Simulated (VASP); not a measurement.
# Cu (P1) in VASP: single point with PBE

Aim: the single point of Cu with PBE.

Program: VASP 6.6.1. These are calculated values, not measurements. Logs are shortened: lines on timing, memory, paths and dates and some standing lists are left out, and cuts for length are marked.

## 1. The cell of the first run

The typed cell holds 4 atoms: a = 3.630 Å, b = 3.630 Å, c = 3.630 Å, α = 90.00°, β = 90.00°, γ = 90.00°.

## 2. Single point, PBE

INCAR reads:

```
SYSTEM = Cu
PREC     = Accurate       ! precision mode
ENCUT    = 600            ! plane-wave cutoff, eV
EDIFF    = 1E-6           ! SCF threshold, eV
ISMEAR   = -1             ! smearing method
SIGMA    = 0.1            ! smearing width, eV
LREAL    = .FALSE.        ! projectors in reciprocal space
LASPH    = .TRUE.         ! aspherical terms in the spheres
NELM     = 120            ! most SCF steps
ALGO     = Normal         ! electronic algorithm
ISIF     = 2              ! what is computed and relaxed
LWAVE    = .FALSE.        ! write WAVECAR
LCHARG   = .FALSE.        ! write CHGCAR
GGA      = PE             ! functional
NBANDS   = 30             ! bands
GGA_COMPAT= .FALSE.
```

KPOINTS reads:

```
Automatic mesh
0
Gamma
  3 3 3
  0.5 0.5 0.5
```

POSCAR reads:

```
Cu
1.0
    3.6300000000      0.0000000000      0.0000000000
    0.0000000000      3.6300000000      0.0000000000
    0.0000000000      0.0000000000      3.6300000000
Cu
4
Direct
    0.9743576946      0.9837459181      0.9767774549
    0.5012021397      0.4648525066      0.9994705141
    0.4894779633      0.0269216774      0.5216512300
    0.0349622024      0.5244798979      0.5021008010
```

Potentials or basis: VASP PAW PBE potentials, release 64 (Cu).

Started as:

```bash
> cat potpaw_PBE.64/Cu/POTCAR > POTCAR
> mpirun -np 1 vasp_std > vasp.out
```

OUTCAR:

```text
SYSTEM = Cu
   PREC = Accurate
   ENCUT = 600
   EDIFF = 1E-6
   ISMEAR = -1
   LREAL = .FALSE.
   LASPH = .TRUE.
   NELM = 120
   ISIF = 2
   GGA = PE

 ion  position               nearest neighbor table
   1  0.974  0.984  0.977-   4 2.41   3 2.42   2 2.45   3 2.50   4 2.54   2 2.55   2 2.59   4 2.62
                             3 2.65   2 2.69   3 2.73   4 2.75
   2  0.501  0.465  0.999-   3 2.35   1 2.45   3 2.47   4 2.48   4 2.50   1 2.55   1 2.59   4 2.66
                             4 2.67   3 2.68   1 2.69   3 2.79
   3  0.489  0.027  0.522-   2 2.35   1 2.42   4 2.45   4 2.46   2 2.47   1 2.50   1 2.65   2 2.68
                             4 2.68   4 2.69   1 2.73   2 2.79
   4  0.035  0.524  0.502-   1 2.41   3 2.45   3 2.46   2 2.48   2 2.50   1 2.54   1 2.62   2 2.66
                             2 2.67   3 2.68   3 2.69   1 2.75

  LATTYP: Found a simple cubic cell.
 ALAT       =     3.6300000000

  Lattice vectors:

 A1 = (   3.6300000000,   0.0000000000,   0.0000000000)
 A2 = (   0.0000000000,   3.6300000000,   0.0000000000)
 A3 = (   0.0000000000,   0.0000000000,   3.6300000000)

Analysis of symmetry for initial positions (statically):
=====================================================================
 Subroutine PRICEL returns:
 Original cell was already a primitive cell.

 Routine SETGRP: Setting up the symmetry group for a
 simple cubic supercell.

 Subroutine GETGRP returns: Found  1 space group operations
 (whereof  1 operations were pure point group operations)
 out of a pool of 48 trial point group operations.

The static configuration has the point symmetry C_1 .

Analysis of symmetry for dynamics (positions and initial velocities):
=====================================================================
 Subroutine PRICEL returns:
 Original cell was already a primitive cell.

 Routine SETGRP: Setting up the symmetry group for a
 simple cubic supercell.

 Subroutine GETGRP returns: Found  1 space group operations
 (whereof  1 operations were pure point group operations)
 out of a pool of 48 trial point group operations.

The dynamic configuration has the point symmetry C_1 .

 Subroutine INISYM returns: Found  1 space group operations
 (whereof  1 operations are pure point group operations),
 and found     1 'primitive' translations

----------------------------------------------------------------------------------------

                                     Primitive cell

  volume of cell :      47.8321

  direct lattice vectors                    reciprocal lattice vectors
     3.630000000  0.000000000  0.000000000     0.275482094  0.000000000  0.000000000
     0.000000000  3.630000000  0.000000000     0.000000000  0.275482094  0.000000000
     0.000000000  0.000000000  3.630000000     0.000000000  0.000000000  0.275482094

  length of vectors
     3.630000000  3.630000000  3.630000000     0.275482094  0.275482094  0.275482094

  position of ions in fractional coordinates (direct lattice)
     0.974357695  0.983745918  0.976777455
     0.501202140  0.464852507  0.999470514
     0.489477963  0.026921677  0.521651230
     0.034962202  0.524479898  0.502100801

  ion indices of the primitive-cell ions
   primitive index   ion index
                 1           1
                 2           2
                 3           3
                 4           4

----------------------------------------------------------------------------------------

 KPOINTS: Automatic mesh

Automatic generation of k-mesh.
 Grid dimensions read from file:
 generate k-points for:    3    3    3

 Generating k-lattice:

  Cartesian coordinates                     Fractional coordinates (reciprocal lattice)
     0.091827365  0.000000000  0.000000000     0.333333333  0.000000000  0.000000000
     0.000000000  0.091827365  0.000000000     0.000000000  0.333333333  0.000000000
     0.000000000  0.000000000  0.091827365     0.000000000  0.000000000  0.333333333

  Length of vectors
     0.091827365  0.091827365  0.091827365

  Shift w.r.t. Gamma in fractional coordinates (k-lattice)
     0.500000000  0.500000000  0.500000000

 Subroutine IBZKPT returns following result:
 ===========================================

 Found     14 irreducible k-points:

 Following reciprocal coordinates:
            Coordinates               Weight
  0.166667  0.166667  0.166667      2.000000
 -0.166667  0.166667  0.166667      2.000000
 -0.166667 -0.166667  0.166667      2.000000
  0.166667 -0.166667  0.166667      2.000000
  0.500000  0.166667  0.166667      2.000000
  0.166667  0.500000  0.166667      2.000000
  0.166667  0.166667  0.500000      2.000000
 -0.166667  0.500000  0.166667      2.000000
 -0.166667  0.166667  0.500000      2.000000
  0.500000 -0.166667  0.166667      2.000000
  0.500000  0.500000  0.166667      2.000000
  0.166667  0.500000  0.500000      2.000000
  0.500000  0.166667  0.500000      2.000000
  0.500000  0.500000  0.500000      1.000000
   k-points           NKPTS =     14   k-points in BZ     NKDIM =     14   number of bands    NBANDS=     30
   number of dos      NEDOS =    301   number of ions     NIONS =      4
   total plane-waves  NPLWV =  27000
   dimension x,y,z NGX =    30 NGY =   30 NGZ =   30
   dimension x,y,z NGXF=    60 NGYF=   60 NGZF=   60
   ions per type =               4
   NGX,Y,Z   is equivalent  to a cutoff of  13.74, 13.74, 13.74 a.u.
   NGXF,Y,Z  is equivalent  to a cutoff of  27.48, 27.48, 27.48 a.u.
 SYSTEM =  Cu
   PREC   = accura    normal or accurate (medium, high low for compatibility)
   ISTART =      0    job   : 0-new  1-cont  2-samecut
   ICHARG =      2    charge: 1-file 2-atom 10-const
   ISPIN  =      1    spin polarized calculation?
   LNONCOLLINEAR =      F non collinear calculations
   LSORBIT =      F    spin-orbit coupling
   LASPH  =      T    aspherical Exc in radial PAW
   ENCUT  =  600.0 eV  44.10 Ry    6.64 a.u.   7.25  7.25  7.25*2*pi/ulx,y,z
   NELM   =    120;   NELMIN=  2; NELMDL= -5     # of ELM steps
   EDIFF  = 0.1E-05   stopping-criterion for ELM
   LREAL  =      F    real-space projection
   EDIFFG = 0.1E-04   stopping-criterion for IOM
   NSW    =      0    number of steps for IOM
   IBRION =     -1    ionic relax: 0-MD 1-quasi-New 2-CG
   NFREE  =      0    steps in history (QN), initial steepest desc. (CG)
   ISIF   =      2    stress and relaxation
   ISYM   =      2    0-nonsym 1-usesym 2-fastsym
   POTIM  = 0.5000    time-step for ionic-motion
   TEBEG  =    0.0;   TEEND  =   0.0 temperature during run
   PSTRESS=    0.0 pullay stress
   NELECT =      44.0000    total number of electrons
   NUPDOWN=      -1.0000    fix difference up-down
   EMIN   =  10.00;   EMAX   =-10.00  energy-range for DOS
   EFERMI =   0.00;   METHOD = LEGACY
   ISMEAR =    -1;   SIGMA  =   0.10  broadening in eV -4-tet -1-fermi 0-gaus
   EFERMI_NEDOS =   21; number of points for ismear=-14 and -15
   IALGO  =     38    algorithm
   IMIX   =      4    mixing-type and parameters
     AMIX     =   0.40;   BMIX     =  1.00
     AMIX_MAG =   1.60;   BMIX_MAG =  1.00
  volume/ion in A,a.u.               =      11.96        80.70
  Fermi-wavevector in a.u.,A,eV,Ry     =   1.592157  3.008740 34.490258  2.534962
  Thomas-Fermi vector in A             =   2.690585
   LORBIT       =      0    0 simple, 1 ext, 2 COOP (PROOUT), +10 PAW based schemes
   GGA     = PE    functional components
   LHFCALC =     F    Hartree Fock is set to
   AEXX    =    0.0000 exact exchange contribution
   IVDW    =     0    specifies the selected vdW correction
   LEPSILON=     F    determine dielectric tensor
   LRPA    =     F    only Hartree local field effects (RPA)
 non-spin polarized calculation
  energy-cutoff  :      600.00
  volume of cell :       47.83
 maximum number of plane-waves:      1616
 NGX is ok and might be reduce to    30

 number of electron      44.0000000 magnetization

 Free energy of the ion-electron system (eV)
  ---------------------------------------------------
  ext. energy  EPLUGINS =         0.00000000
  ---------------------------------------------------
  free energy    TOTEN  =       -14.62735441 eV

  energy without entropy =      -14.55110398  energy(sigma->0) =      -14.58922919

 E-fermi :   7.1979     XC(G=0): -12.6433

 val. band max:        7.1784123031   @ k =   0.1667   0.5000   0.5000
 cond. band min:       7.2027492610   @ k =   0.5000   0.1667   0.5000
 fundamental gap:      0.0243369579
 Fermi energy:         7.1979441670

 k-point     1 :       0.1667    0.1667    0.1667
  band No.  band energies     occupation
      1      -0.8465      2.00000
      2       2.8265      2.00000
      3       2.8548      2.00000
      4       2.8949      2.00000
      5       3.2317      2.00000
      6       3.2946      2.00000
[... 22 lines left out ...]
     29      17.4036      0.00000
     30      17.5390      0.00000

 k-point     2 :      -0.1667    0.1667    0.1667
  band No.  band energies     occupation
      1      -0.8444      2.00000
      2       2.8120      2.00000
      3       2.8860      2.00000
      4       2.9081      2.00000
      5       3.1995      2.00000
      6       3.2746      2.00000
[... 22 lines left out ...]
     29      17.3851      0.00000
     30      17.5140      0.00000

 k-point     3 :      -0.1667   -0.1667    0.1667
  band No.  band energies     occupation
      1      -0.8487      2.00000
      2       2.8168      2.00000
      3       2.8363      2.00000
      4       2.8911      2.00000
      5       3.2388      2.00000
      6       3.2697      2.00000
[... 22 lines left out ...]
     29      17.3099      0.00000
     30      17.3626      0.00000

 k-point     4 :       0.1667   -0.1667    0.1667
  band No.  band energies     occupation
      1      -0.8458      2.00000
      2       2.8090      2.00000
      3       2.8735      2.00000
      4       2.9044      2.00000
      5       3.1882      2.00000
      6       3.2966      2.00000
[... 22 lines left out ...]
     29      17.3388      0.00000
     30      17.4723      0.00000

 k-point     5 :       0.5000    0.1667    0.1667
  band No.  band energies     occupation
      1       1.3500      2.00000
      2       1.4657      2.00000
      3       3.4328      2.00000
      4       3.4765      2.00000
      5       3.5208      2.00000
      6       3.5775      2.00000
[... 22 lines left out ...]
     29      19.1001      0.00000
     30      19.1620      0.00000
[... 196 lines left out ...]
     29      21.5177      0.00000
     30      21.5523      0.00000

 k-point    12 :       0.1667    0.5000    0.5000
  band No.  band energies     occupation
      1       2.5231      2.00000
      2       2.6468      2.00000
      3       2.6657      2.00000
      4       2.7391      2.00000
      5       3.9737      2.00000
      6       4.0527      2.00000
[... 22 lines left out ...]
     29      21.5177      0.00000
     30      21.5898      0.00000

 k-point    13 :       0.5000    0.1667    0.5000
  band No.  band energies     occupation
      1       2.5260      2.00000
      2       2.5672      2.00000
      3       2.7116      2.00000
      4       2.7595      2.00000
      5       3.9690      2.00000
      6       4.0311      2.00000
[... 22 lines left out ...]
     29      21.5096      0.00000
     30      21.5641      0.00000

 k-point    14 :       0.5000    0.5000    0.5000
  band No.  band energies     occupation
      1       2.3786      2.00000
      2       2.3927      2.00000
      3       2.4055      2.00000
      4       2.4199      2.00000
      5       4.2625      2.00000
      6       4.2863      2.00000
[... 22 lines left out ...]
     29      28.5643      0.00000
     30      28.6373      0.00000

------------------------ aborting loop because EDIFF is reached ----------------------------------------

  FORCE on cell =-STRESS in cart. coord.  units (eV):
  Direction    XX          YY          ZZ          XY          YZ          ZX
  --------------------------------------------------------------------------------------
  -------------------------------------------------------------------------------------
  Total        0.5899207      1.0924948      1.4427359     -0.5549586      0.6124295      0.1498513
  in kB       19.7598819     36.5940182     48.3256340    -18.5887984     20.5138311      5.0193945
  external PRESSURE =      34.8931780 kB  Pullay stress =       0.0000000 kB

 VOLUME and BASIS-vectors are now :
 -----------------------------------------------------------------------------
  energy-cutoff  :      600.00
  volume of cell :       47.83
      direct lattice vectors                 reciprocal lattice vectors
     3.630000000  0.000000000  0.000000000     0.275482094  0.000000000  0.000000000
     0.000000000  3.630000000  0.000000000     0.000000000  0.275482094  0.000000000
     0.000000000  0.000000000  3.630000000     0.000000000  0.000000000  0.275482094

 POSITION                                       TOTAL-FORCE (eV/Angst)
 -----------------------------------------------------------------------------------
      3.53692      3.57100      3.54570         0.496604      0.226739      0.835727
      1.81936      1.68741      3.62808         0.064782      0.992237      0.384533
      1.77681      0.09773      1.89359         0.312310     -0.790221     -0.865553
      0.12691      1.90386      1.82263        -0.873696     -0.428755     -0.354707
 -----------------------------------------------------------------------------------
    total drift:                                0.000284     -0.000551      0.000083

  FREE ENERGIE OF THE ION-ELECTRON SYSTEM (eV)
  ---------------------------------------------------
  free  energy   TOTEN  =       -14.6273544075 eV

  energy  without entropy=      -14.5511039812  energy(sigma->0) =      -14.58922919
```

Wall time 27 s (1 thread of Intel Xeon 8481C, shared host); peak memory 0.17 GiB.

What came out:

```
Free energy            : -14.6274 eV
Pressure               : 3.5 GPa
Largest force          : 1.213 eV/Å
Band gap on the k mesh : zero (bands 22 and 23 overlap by 1.97 eV)
```

Forces in eV/Å, atoms in the order of the input:
```
Cu   0.497  0.227  0.836
Cu   0.065  0.992  0.385
Cu   0.312 -0.790 -0.866
Cu  -0.874 -0.429 -0.355
```

Stress tensor (GPa, compression positive):
```
 1.98 -1.86  0.50
-1.86  3.66  2.05
 0.50  2.05  4.83
```

Caveat: the k points lie up to 0.58 Å⁻¹ apart, too coarse for converged energies and pressures of a metal; forces of over 1 eV/Å act on the atoms, so gaps and moduli don't describe the material at rest.

The gap in the log of VASP goes by the Fermi energy; the results here count the filled bands.